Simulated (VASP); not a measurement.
# MgS (I4/mmm) in VASP: single point with PBE

Aim: the single point of MgS with PBE.

Everything below comes from runs of VASP 6.6.1. Logs are shortened: lines on timing, memory, paths and dates and some standing lists are left out, and cuts for length are marked.

## 1. The cell of the first run

Symmetry: I4/mmm, No. 139, tetragonal system. Conventional cell: a = 3.673 Å, b = 3.673 Å, c = 5.257 Å, α = 90.00°, β = 90.00°, γ = 90.00°. Within 3.4 Å of Mg (site symmetry 4/mmm) lie 6 S at 2.60 to 2.63 Å. Within 3.4 Å of S (site symmetry 4/mmm) lie 6 Mg at 2.60 to 2.63 Å.

## 2. Single point, PBE

Contents of INCAR:

```
SYSTEM = MgS
PREC = Accurate ; ENCUT = 600
EDIFF = 1E-6 ; ISMEAR = 0
SIGMA = 0.1 ; LREAL = .FALSE.
LASPH = .TRUE. ; NELM = 120
ALGO = Normal ; ISIF = 2
LWAVE = .FALSE. ; LCHARG = .FALSE.
GGA = PE ; NBANDS = 16
GGA_COMPAT = .FALSE.
```

Contents of KPOINTS:

```
regular mesh
0
G
  6 6 4
  0 0 0
```

Contents of POSCAR:

```
MgS
1.0
    3.6734772225      0.0000000000      0.0000000000
    0.0000000000      3.6734772225      0.0000000000
    0.0000000000      0.0000000000      5.2572732786
Mg S
2 2
Direct
    0.0000000000      0.0000000000      0.0000000000
    0.5000000000      0.5000000000      0.5000000000
    0.5000000000      0.5000000000      0.0000000000
    0.0000000000      0.0000000000      0.5000000000
```

Potentials or basis: VASP PAW PBE potentials, release 64 (Mg, S).

Run with:

```console
$ cat potpaw_PBE.64/Mg/POTCAR potpaw_PBE.64/S/POTCAR > POTCAR
$ mpirun -np 1 vasp_std > vasp.out
```

OUTCAR:

```text
SYSTEM = MgS
   PREC = Accurate
   ENCUT = 600
   EDIFF = 1E-6
   ISMEAR = 0
   LREAL = .FALSE.
   LASPH = .TRUE.
   NELM = 120
   ISIF = 2
   GGA = PE

 ion  position               nearest neighbor table
   1  0.000  0.000  0.000-   3 2.60   3 2.60   3 2.60   3 2.60   4 2.63   4 2.63
   2  0.500  0.500  0.500-   4 2.60   4 2.60   4 2.60   4 2.60   3 2.63   3 2.63
   3  0.500  0.500  0.000-   1 2.60   1 2.60   1 2.60   1 2.60   2 2.63   2 2.63
   4  0.000  0.000  0.500-   2 2.60   2 2.60   2 2.60   2 2.60   1 2.63   1 2.63

  LATTYP: Found a simple tetragonal cell.
 ALAT       =     3.6734772225
 C/A-ratio  =     1.4311435624

  Lattice vectors:

 A1 = (   3.6734772225,   0.0000000000,   0.0000000000)
 A2 = (   0.0000000000,   3.6734772225,   0.0000000000)
 A3 = (   0.0000000000,   0.0000000000,   5.2572732786)

Analysis of symmetry for initial positions (statically):
=====================================================================
 Subroutine PRICEL returns following result:

  LATTYP: Found a body centered tetragonal cell.
 ALAT       =     3.6734772225
 C/A-ratio  =     1.4311435624

  Lattice vectors:

 A1 = (   1.8367386112,  -1.8367386112,  -2.6286366393)
 A2 = (  -1.8367386112,   1.8367386112,  -2.6286366393)
 A3 = (   1.8367386112,   1.8367386113,   2.6286366393)

   2 primitive cells build up your supercell.

 Routine SETGRP: Setting up the symmetry group for a
 simple tetragonal supercell.

 Subroutine GETGRP returns: Found 16 space group operations
 (whereof 16 operations were pure point group operations)
 out of a pool of 16 trial point group operations.

The static configuration has the point symmetry D_4h.

Analysis of symmetry for dynamics (positions and initial velocities):
=====================================================================
 Subroutine PRICEL returns following result:

  LATTYP: Found a body centered tetragonal cell.
 ALAT       =     3.6734772225
 C/A-ratio  =     1.4311435624

  Lattice vectors:

 A1 = (   1.8367386112,  -1.8367386112,  -2.6286366393)
 A2 = (  -1.8367386112,   1.8367386112,  -2.6286366393)
 A3 = (   1.8367386112,   1.8367386113,   2.6286366393)

[... 104 lines left out ...]
   LNONCOLLINEAR =      F non collinear calculations
   LSORBIT =      F    spin-orbit coupling
   LASPH  =      T    aspherical Exc in radial PAW
   ENCUT  =  600.0 eV  44.10 Ry    6.64 a.u.   7.34  7.34 10.50*2*pi/ulx,y,z
   NELM   =    120;   NELMIN=  2; NELMDL= -5     # of ELM steps
   EDIFF  = 0.1E-05   stopping-criterion for ELM
   LREAL  =      F    real-space projection
   EDIFFG = 0.1E-04   stopping-criterion for IOM
   NSW    =      0    number of steps for IOM
   IBRION =     -1    ionic relax: 0-MD 1-quasi-New 2-CG
   NFREE  =      0    steps in history (QN), initial steepest desc. (CG)
   ISIF   =      2    stress and relaxation
   ISYM   =      2    0-nonsym 1-usesym 2-fastsym
   POTIM  = 0.5000    time-step for ionic-motion
   TEBEG  =    0.0;   TEEND  =   0.0 temperature during run
   PSTRESS=    0.0 pullay stress
   NELECT =      16.0000    total number of electrons
   NUPDOWN=      -1.0000    fix difference up-down
   EMIN   =  10.00;   EMAX   =-10.00  energy-range for DOS
   EFERMI =   0.00;   METHOD = LEGACY
   ISMEAR =     0;   SIGMA  =   0.10  broadening in eV -4-tet -1-fermi 0-gaus
   EFERMI_NEDOS =   21; number of points for ismear=-14 and -15
   IALGO  =     38    algorithm
   IMIX   =      4    mixing-type and parameters
     AMIX     =   0.40;   BMIX     =  1.00
     AMIX_MAG =   1.60;   BMIX_MAG =  1.00
  volume/ion in A,a.u.               =      17.74       119.69
  Fermi-wavevector in a.u.,A,eV,Ry     =   0.996498  1.883108 13.510696  0.993008
  Thomas-Fermi vector in A             =   2.128590
   LORBIT       =      0    0 simple, 1 ext, 2 COOP (PROOUT), +10 PAW based schemes
   GGA     = PE    functional components
   LHFCALC =     F    Hartree Fock is set to
   AEXX    =    0.0000 exact exchange contribution
   IVDW    =     0    specifies the selected vdW correction
   LEPSILON=     F    determine dielectric tensor
   LRPA    =     F    only Hartree local field effects (RPA)
 non-spin polarized calculation
 Gauss-broadening in eV      SIGMA  =   0.10
  energy-cutoff  :      600.00
  volume of cell :       70.94
 maximum number of plane-waves:      2405
 NGX is ok and might be reduce to    30

 number of electron      16.0000001 magnetization

 Free energy of the ion-electron system (eV)
  ---------------------------------------------------
  ext. energy  EPLUGINS =         0.00000000
  ---------------------------------------------------
  free energy    TOTEN  =       -17.00270381 eV

  energy without entropy =      -17.00270381  energy(sigma->0) =      -17.00270381

 E-fermi :   4.1257     XC(G=0):  -9.6584

 val. band max:        3.6952526560   @ k =   0.0000   0.0000   0.0000
 cond. band min:       6.4019157968   @ k =   0.5000   0.5000   0.0000
 fundamental gap:      2.7066631408
 Fermi energy:         4.1257374933

 k-point     1 :       0.0000    0.0000    0.0000
  band No.  band energies     occupation
      1      -8.9645      2.00000
      2      -7.3417      2.00000
      3      -0.5014      2.00000
      4       2.0303      2.00000
      5       2.0303      2.00000
      6       3.6448      2.00000
[... 433 lines left out ...]
      3      -1.1293      2.00000
      4      -1.1293      2.00000
      5       3.0636      2.00000
      6       3.0636      2.00000
[... 8 lines left out ...]
     15      13.6974      0.00000
     16      13.6974      0.00000

 [... further k-points ...]

------------------------ aborting loop because EDIFF is reached ----------------------------------------

  FORCE on cell =-STRESS in cart. coord.  units (eV):
  Direction    XX          YY          ZZ          XY          YZ          ZX
  --------------------------------------------------------------------------------------
  -------------------------------------------------------------------------------------
  Total        0.3407309      0.3407309     -0.2007023      0.0000000      0.0000000      0.0000000
  in kB        7.6949695      7.6949695     -4.5326025      0.0000000      0.0000000      0.0000000
  external PRESSURE =       3.6191122 kB  Pullay stress =       0.0000000 kB

 VOLUME and BASIS-vectors are now :
 -----------------------------------------------------------------------------
  energy-cutoff  :      600.00
  volume of cell :       70.94
      direct lattice vectors                 reciprocal lattice vectors
     3.673477222  0.000000000  0.000000000     0.272221642  0.000000000  0.000000000
     0.000000000  3.673477222  0.000000000     0.000000000  0.272221642  0.000000000
     0.000000000  0.000000000  5.257273279     0.000000000  0.000000000  0.190212672

 POSITION                                       TOTAL-FORCE (eV/Angst)
 -----------------------------------------------------------------------------------
      0.00000      0.00000      0.00000         0.000000      0.000000     -0.000000
      1.83674      1.83674      2.62864        -0.000000     -0.000000     -0.000000
      1.83674      1.83674      0.00000        -0.000000     -0.000000      0.000000
      0.00000      0.00000      2.62864         0.000000      0.000000     -0.000000
 -----------------------------------------------------------------------------------
    total drift:                                0.000000      0.000000      0.000000

  FREE ENERGIE OF THE ION-ELECTRON SYSTEM (eV)
  ---------------------------------------------------
  free  energy   TOTEN  =       -17.0027038113 eV

  energy  without entropy=      -17.0027038113  energy(sigma->0) =      -17.00270381
```

OSZICAR:

```text
N       E                     dE             d eps       ncg     rms          rms(c)
DAV:   1     0.623624099988E+02    0.62362E+02   -0.69331E+03   960   0.932E+02
DAV:   2    -0.128998424490E+02   -0.75262E+02   -0.68170E+02  1400   0.144E+02
DAV:   3    -0.177731742081E+02   -0.48733E+01   -0.48507E+01  1336   0.399E+01
DAV:   4    -0.178204672697E+02   -0.47293E-01   -0.47286E-01  1152   0.477E+00
DAV:   5    -0.178211693891E+02   -0.70212E-03   -0.70210E-03  1296   0.590E-01    0.620E+00
DAV:   6    -0.170827776213E+02    0.73839E+00   -0.10190E+00  1000   0.483E+00    0.466E+00
DAV:   7    -0.170031226496E+02    0.79655E-01   -0.34987E-01  1168   0.287E+00    0.311E+00
DAV:   8    -0.170038824156E+02   -0.75977E-03   -0.32563E-02  1120   0.114E+00    0.175E+00
DAV:   9    -0.170026564760E+02    0.12259E-02   -0.30675E-03  1120   0.383E-01    0.268E-01
DAV:  10    -0.170027176320E+02   -0.61156E-04   -0.55248E-04  1160   0.115E-01    0.487E-02
DAV:  11    -0.170027042793E+02    0.13353E-04   -0.51433E-05  1136   0.368E-02    0.386E-02
DAV:  12    -0.170027038113E+02    0.46805E-06   -0.35535E-06  1168   0.102E-02
   1 F= -.17002704E+02 E0= -.17002704E+02  d E =-.358241E-11
```

stdout:

```text
POSCAR found type information on POSCAR MgS
 POSCAR found :  2 types and       4 ions
 scaLAPACK will be used
 LDA part: xc-table for (Slater+PW92), standard interpolation
 POSCAR, INCAR and KPOINTS ok, starting setup
 FFT: planning ... GRIDC
 FFT: planning ... GRID_SOFT
 FFT: planning ... GRID
 WAVECAR not read
 entering main loop
```

It took 28 s on 1 thread of Intel Xeon 8481C, shared host; peak memory 0.2 GiB.

What came out:

```
Free energy            : -17.0027 eV
Pressure               : 0.4 GPa
Band gap on the k mesh : 2.71 eV
```

Levels at points of the mesh, in eV from the valence-band top:
| k point | band 4 | band 5 | band 6 | band 7 | band 8 | band 9 | band 10 | band 11 | band 12 | band 13 |
| --- | --- | --- | --- | --- | --- | --- | --- | --- | --- | --- |
| (0.00, 0.00, 0.00) | -1.67 | -1.67 | -0.05 | -0.05 | 0.00 | 2.77 | 3.62 | 4.41 | 7.84 | 7.97 |
| (0.50, 0.00, 0.00) | -3.75 | -2.32 | -2.32 | -0.63 | -0.63 | 5.68 | 5.68 | 7.49 | 7.49 | 7.81 |
| (0.50, 0.50, 0.00) | -4.18 | -1.77 | -1.77 | -1.67 | -1.67 | 2.71 | 2.71 | 4.37 | 4.37 | 11.94 |
| (0.00, 0.00, 0.50) | -2.55 | -0.98 | -0.98 | -0.98 | -0.98 | 4.92 | 4.92 | 5.61 | 5.61 | 8.09 |
| (0.50, 0.00, 0.50) | -4.82 | -0.63 | -0.63 | -0.60 | -0.60 | 4.50 | 4.50 | 6.81 | 6.81 | 6.93 |
| (0.50, 0.50, 0.50) | -3.25 | -3.25 | -3.25 | -2.32 | -2.32 | 5.12 | 5.12 | 7.86 | 7.86 | 7.86 |
